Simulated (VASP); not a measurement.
## V: single point with r2SCAN

V:

```
CELL_PARAMETERS angstrom
2.60110 0.00000 0.00000
-1.30055 2.25262 0.00000
0.00000 0.00000 4.66330
ATOMIC_POSITIONS crystal
V 0.33333 0.66667 0.25000
V 0.66667 0.33333 0.75000
```

This isn't the form of V at room conditions, which is bcc.

- Program: VASP 6.6.1
- Task: single point
- Functional: r2SCAN
- Potentials or basis: VASP PAW PBE potentials, release 64 (V_sv)
- Cutoff: 520 eV
- k mesh: 23 × 23 × 11
- Occupations: fermi-dirac, width 0.1 eV
- Spin: no spin polarisation

- Pressure: 0.7 GPa
- Band gap on the k mesh: zero (bands 13 and 14 overlap by 1.99 eV)

Levels at points of the mesh, in eV from the Fermi level:
| k point | band 9 | band 10 | band 11 | band 12 | band 13 | band 14 | band 15 | band 16 | band 17 | band 18 |
| --- | --- | --- | --- | --- | --- | --- | --- | --- | --- | --- |
| (0.00, 0.00, 0.00) | -7.41 | -3.73 | -0.60 | -0.38 | 0.36 | 0.36 | 0.72 | 0.72 | 2.03 | 2.03 |

Run time: 26 min on 1 thread of AMD EPYC 7571, with other jobs on the host, peak memory 0.23 GiB.

Caveat: the PAW data sets were made with another functional, which shifts forces and pressure a little.
